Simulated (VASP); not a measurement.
# WS2 (v_r1.a) in VASP: single point with PBEsol+D3(BJ)

Aim: the single point of WS2 (v_r1.a) with PBEsol+D3(BJ).

Everything below comes from runs of VASP 6.6.1. Logs are shortened: lines on timing, memory, paths and dates and some standing lists are left out, and cuts for length are marked.

### 1 The cell of the first run

The cell holds a slab with vacuum, 3 atoms: a = 3.150 Å, b = 3.150 Å, c = 24.540 Å, α = 90.00°, β = 90.00°, γ = 120.00°.

### 2 Single point, PBEsol+D3(BJ)

Contents of INCAR:

```
SYSTEM = WS2
ALGO = Normal
DIPOL = 0.5 0.5 0.380
EDIFF = 1E-6
ENCUT = 400
GGA = PS
GGA_COMPAT = .FALSE.
IDIPOL = 3
ISIF = 2
ISMEAR = 0
IVDW = 12
LASPH = .TRUE.
LCHARG = .FALSE.
LDIPOL = .TRUE.
LREAL = .FALSE.
LWAVE = .FALSE.
NBANDS = 20
NELM = 120
NELMDL = -8
PREC = Accurate
SIGMA = 0.04
```

Contents of KPOINTS:

```
k-points
0
G
  12 12 1
  0 0 0
```

Contents of POSCAR:

```
WS2
1.0
    3.1497301957      0.0000000000      0.0000000000
   -1.5748650979      2.7277463646      0.0000000000
    0.0000000000      0.0000000000     24.5400000000
S W
2 1
Direct
    0.6666666667      0.3333333333      0.3163585717
    0.6666666667      0.3333333333      0.4435890360
    0.3333333333      0.6666666667      0.3799972802
```

Potentials or basis: VASP PAW PBE potentials, release 64 (S, W_sv).

Run with:

```bash
cat potpaw_PBE.64/S/POTCAR potpaw_PBE.64/W_sv/POTCAR > POTCAR
mpirun -np 1 vasp_std > vasp.out
```

OUTCAR:

```text
SYSTEM = WS2
   EDIFF = 1E-6
   ENCUT = 400
   GGA = PS
   ISIF = 2
   ISMEAR = 0
   IVDW = 12
   LASPH = .TRUE.
   LREAL = .FALSE.
   NELM = 120
   NELMDL = -8
   PREC = Accurate
 IVDW          = 12

 ion  position               nearest neighbor table
   1  0.667  0.333  0.316-   3 2.40   3 2.40   3 2.40
   2  0.667  0.333  0.444-   3 2.40   3 2.40   3 2.40
   3  0.333  0.667  0.380-   2 2.40   2 2.40   2 2.40   1 2.40   1 2.40   1 2.40

  LATTYP: Found a hexagonal cell.
 ALAT       =     3.1497301957
 C/A-ratio  =     7.7911435187

  Lattice vectors:

 A1 = (   3.1497301957,   0.0000000000,   0.0000000000)
 A2 = (  -1.5748650979,   2.7277463646,   0.0000000000)
 A3 = (   0.0000000000,   0.0000000000,  24.5400000000)

Analysis of symmetry for initial positions (statically):
=====================================================================
 Subroutine PRICEL returns:
 Original cell was already a primitive cell.

 Routine SETGRP: Setting up the symmetry group for a
 hexagonal supercell.

 Subroutine GETGRP returns: Found  6 space group operations
 (whereof  6 operations were pure point group operations)
 out of a pool of 24 trial point group operations.

The static configuration has the point symmetry C_3v.

Analysis of symmetry for dynamics (positions and initial velocities):
=====================================================================
 Subroutine PRICEL returns:
 Original cell was already a primitive cell.

 Routine SETGRP: Setting up the symmetry group for a
 hexagonal supercell.

 Subroutine GETGRP returns: Found  6 space group operations
 (whereof  6 operations were pure point group operations)
 out of a pool of 24 trial point group operations.

The dynamic configuration has the point symmetry C_3v.

 Subroutine INISYM returns: Found  6 space group operations
 (whereof  6 operations are pure point group operations),
 and found     1 'primitive' translations

----------------------------------------------------------------------------------------

                                     Primitive cell

  volume of cell :     210.8395

  direct lattice vectors                    reciprocal lattice vectors
     3.149730196  0.000000000  0.000000000     0.317487511  0.183301500  0.000000000
    -1.574865098  2.727746365  0.000000000     0.000000000  0.366603000  0.000000000
     0.000000000  0.000000000 24.540000000     0.000000000  0.000000000  0.040749796

  length of vectors
     3.149730196  3.149730196 24.540000000     0.366603000  0.366603000  0.040749796

  position of ions in fractional coordinates (direct lattice)
     0.666666667  0.333333333  0.316358572
     0.666666667  0.333333333  0.443589036
     0.333333333  0.666666667  0.379997280

  ion indices of the primitive-cell ions
   primitive index   ion index
                 1           1
                 2           2
                 3           3

----------------------------------------------------------------------------------------

 KPOINTS: k-points

Automatic generation of k-mesh.
 Grid dimensions read from file:
 generate k-points for:   12   12    1

 Generating k-lattice:

  Cartesian coordinates                     Fractional coordinates (reciprocal lattice)
     0.026457293  0.015275125  0.000000000     0.083333333  0.000000000  0.000000000
     0.000000000  0.030550250  0.000000000     0.000000000  0.083333333  0.000000000
     0.000000000  0.000000000  0.040749796     0.000000000  0.000000000  1.000000000

  Length of vectors
     0.030550250  0.030550250  0.040749796

  Shift w.r.t. Gamma in fractional coordinates (k-lattice)
     0.000000000  0.000000000  0.000000000

 Subroutine IBZKPT returns following result:
 ===========================================

 Found     19 irreducible k-points:

 Following reciprocal coordinates:
            Coordinates               Weight
  0.000000  0.000000  0.000000      1.000000
  0.083333  0.000000  0.000000      6.000000
  0.166667  0.000000  0.000000      6.000000
  0.250000  0.000000  0.000000      6.000000
  0.333333  0.000000  0.000000      6.000000
  0.416667  0.000000  0.000000      6.000000
[... 11 lines left out ...]
  0.333333  0.250000  0.000000     12.000000
  0.333333  0.333333  0.000000      2.000000
   k-points           NKPTS =     19   k-points in BZ     NKDIM =     19   number of bands    NBANDS=     20
   number of dos      NEDOS =    301   number of ions     NIONS =      3
   total plane-waves  NPLWV =  92160
   dimension x,y,z NGX =    24 NGY =   24 NGZ =  160
   dimension x,y,z NGXF=    48 NGYF=   48 NGZF=  320
   ions per type =               2   1
   NGX,Y,Z   is equivalent  to a cutoff of  12.67, 12.67, 10.84 a.u.
   NGXF,Y,Z  is equivalent  to a cutoff of  25.33, 25.33, 21.68 a.u.
 SYSTEM =  WS2
   PREC   = accura    normal or accurate (medium, high low for compatibility)
   ISTART =      0    job   : 0-new  1-cont  2-samecut
   ICHARG =      2    charge: 1-file 2-atom 10-const
   ISPIN  =      1    spin polarized calculation?
   LNONCOLLINEAR =      F non collinear calculations
   LSORBIT =      F    spin-orbit coupling
   LASPH  =      T    aspherical Exc in radial PAW
   ENCUT  =  400.0 eV  29.40 Ry    5.42 a.u.   5.14  5.14 40.02*2*pi/ulx,y,z
   NELM   =    120;   NELMIN=  2; NELMDL= -8     # of ELM steps
   EDIFF  = 0.1E-05   stopping-criterion for ELM
   LREAL  =      F    real-space projection
   EDIFFG = 0.1E-04   stopping-criterion for IOM
   NSW    =      0    number of steps for IOM
   IBRION =     -1    ionic relax: 0-MD 1-quasi-New 2-CG
   NFREE  =      0    steps in history (QN), initial steepest desc. (CG)
   ISIF   =      2    stress and relaxation
   ISYM   =      2    0-nonsym 1-usesym 2-fastsym
   POTIM  = 0.5000    time-step for ionic-motion
   TEBEG  =    0.0;   TEEND  =   0.0 temperature during run
   PSTRESS=    0.0 pullay stress
   NELECT =      26.0000    total number of electrons
   NUPDOWN=      -1.0000    fix difference up-down
   EMIN   =  10.00;   EMAX   =-10.00  energy-range for DOS
   EFERMI =   0.00;   METHOD = LEGACY
   ISMEAR =     0;   SIGMA  =   0.04  broadening in eV -4-tet -1-fermi 0-gaus
   EFERMI_NEDOS =   21; number of points for ismear=-14 and -15
   IALGO  =     38    algorithm
   IMIX   =      4    mixing-type and parameters
     AMIX     =   0.40;   BMIX     =  1.00
     AMIX_MAG =   1.60;   BMIX_MAG =  1.00
  volume/ion in A,a.u.               =      70.28       474.27
  Fermi-wavevector in a.u.,A,eV,Ry     =   0.814858  1.539859  9.034183  0.663994
  Thomas-Fermi vector in A             =   1.924841
   LORBIT       =      0    0 simple, 1 ext, 2 COOP (PROOUT), +10 PAW based schemes
   GGA     = PS    functional components
   LHFCALC =     F    Hartree Fock is set to
   AEXX    =    0.0000 exact exchange contribution
   IVDW    =    12    specifies the selected vdW correction
   LEPSILON=     F    determine dielectric tensor
   LRPA    =     F    only Hartree local field effects (RPA)
 non-spin polarized calculation
 Gauss-broadening in eV      SIGMA  =   0.04
  energy-cutoff  :      400.00
  volume of cell :      210.84
 maximum number of plane-waves:      3855
 NGX is ok and might be reduce to    24
   NGX = 11   NGY = 11   NGZ = 81

 dipolmoment           0.000000      0.000000     -0.000002 electrons x Angstroem

 number of electron      25.9999996 magnetization

 dipolmoment           0.000000      0.000000      0.000036 electrons x Angstroem

 Free energy of the ion-electron system (eV)
  ---------------------------------------------------
  ext. energy  EPLUGINS =         0.00000000
  ---------------------------------------------------
  free energy    TOTEN  =       -25.24703457 eV

  energy without entropy =      -25.24703457  energy(sigma->0) =      -25.24703457

 E-fermi :  -2.3897     XC(G=0):  -3.1926

 val. band max:       -2.5750667420   @ k =   0.3333   0.3333   0.0000
 cond. band min:      -0.6641446902   @ k =   0.3333   0.3333   0.0000
 fundamental gap:      1.9109220517
 Fermi energy:        -2.3896703630

 k-point     1 :       0.0000    0.0000    0.0000
  band No.  band energies     occupation
      1     -76.4761      2.00000
      2     -40.7527      2.00000
      3     -40.5639      2.00000
      4     -40.5639      2.00000
      5     -17.4674      2.00000
      6     -15.7543      2.00000
[... 12 lines left out ...]
     19       2.8621      0.00000
     20       3.0714      0.00000

 k-point     2 :       0.0833    0.0000    0.0000
  band No.  band energies     occupation
      1     -76.4748      2.00000
      2     -40.7480      2.00000
      3     -40.5898      2.00000
      4     -40.5698      2.00000
      5     -17.3465      2.00000
      6     -15.7105      2.00000
[... 12 lines left out ...]
     19       3.0028      0.00000
     20       3.3709      0.00000

 k-point     3 :       0.1667    0.0000    0.0000
  band No.  band energies     occupation
      1     -76.4712      2.00000
      2     -40.7351      2.00000
      3     -40.6600      2.00000
      4     -40.5861      2.00000
      5     -17.0021      2.00000
      6     -15.5862      2.00000
[... 12 lines left out ...]
     19       3.4117      0.00000
     20       3.8754      0.00000

 k-point     4 :       0.2500    0.0000    0.0000
  band No.  band energies     occupation
      1     -76.4662      2.00000
      2     -40.7545      2.00000
      3     -40.7176      2.00000
      4     -40.6084      2.00000
      5     -16.4894      2.00000
      6     -15.4031      2.00000
[... 314 lines left out ...]
 k-point    18 :       0.3333    0.2500    0.0000
  band No.  band energies     occupation
      1     -76.4546      2.00000
      2     -40.8747      2.00000
      3     -40.7618      2.00000
      4     -40.6758      2.00000
      5     -14.9656      2.00000
      6     -14.8391      2.00000
[... 12 lines left out ...]
     19       5.2625      0.00000
     20       6.6184      0.00000

 k-point    19 :       0.3333    0.3333    0.0000
  band No.  band energies     occupation
      1     -76.4539      2.00000
      2     -40.8450      2.00000
      3     -40.8072      2.00000
      4     -40.6734      2.00000
      5     -14.8650      2.00000
      6     -14.7936      2.00000
[... 12 lines left out ...]
     19       4.6104      0.00000
     20       6.8061      0.00000

------------------------ aborting loop because EDIFF is reached ----------------------------------------

 vacuum level on the upper side and lower side of the slab       (xc-potential included)        -0.008        -0.009

 Edisp (eV)   -0.74533

 E8    (eV) :    -0.5023

  FORCE on cell =-STRESS in cart. coord.  units (eV):
  Direction    XX          YY          ZZ          XY          YZ          ZX
  --------------------------------------------------------------------------------------
  -------------------------------------------------------------------------------------
  Total      -0.74476    -0.74476     0.15469     0.00000     0.00000     0.00000
  in kB      -5.65946    -5.65946     1.17551     0.00000     0.00000     0.00000
  external pressure =       -3.38 kB  Pullay stress =        0.00 kB

 VOLUME and BASIS-vectors are now :
 -----------------------------------------------------------------------------
  energy-cutoff  :      400.00
  volume of cell :      210.84
      direct lattice vectors                 reciprocal lattice vectors
     3.149730196  0.000000000  0.000000000     0.317487511  0.183301500  0.000000000
    -1.574865098  2.727746365  0.000000000     0.000000000  0.366603000  0.000000000
     0.000000000  0.000000000 24.540000000     0.000000000  0.000000000  0.040749796

 POSITION                                       TOTAL-FORCE (eV/Angst)
 -----------------------------------------------------------------------------------
      1.57487      0.90925      7.76344         0.000000     -0.000000     -0.049114
      1.57487      0.90925     10.88567         0.000000     -0.000000      0.068570
     -0.00000      1.81850      9.32513        -0.000000      0.000000     -0.019455
 -----------------------------------------------------------------------------------
    total drift:                               -0.000000      0.000000      0.000047

  FREE ENERGIE OF THE ION-ELECTRON SYSTEM (eV)
  ---------------------------------------------------
  free  energy   TOTEN  =       -25.9923679933 eV

  energy  without entropy=      -25.9923679933  energy(sigma->0) =      -25.99236799

 vacuum level on the upper side and lower side of the slab         3.136         3.135
```

It took 2 min on 1 thread of Intel Xeon Platinum 8375C at 2.90GHz (Ice Lake), shared host; peak memory 0.3 GiB.

What came out:

```yaml
Free_energy: -25.9924 eV
Largest_force: 0.069 eV/Å
Band_gap_on_the_k_mesh: 1.91 eV, direct
Dispersion_energy_per_atom: -0.248 eV
```

Forces in eV/Å, atoms in the order of the input:
```
S    0.000  0.000 -0.049
S    0.000  0.000  0.069
W    0.000  0.000 -0.019
```

Levels at points of the mesh, in eV from the valence-band top:
| k point | band 10 | band 11 | band 12 | band 13 | band 14 | band 15 | band 16 | band 17 |
| --- | --- | --- | --- | --- | --- | --- | --- | --- |
| (0.00, 0.00, 0.00) | -2.16 | -1.59 | -1.59 | -0.10 | 2.99 | 2.99 | 3.18 | 3.18 |
| (0.50, 0.00, 0.00) | -3.46 | -2.16 | -1.21 | -0.96 | 2.99 | 3.43 | 4.10 | 4.88 |

Caveat: the PAW data sets were made with another functional, which shifts forces and pressure a little; spin-orbit coupling is left out, which moves the levels of the heavy elements.
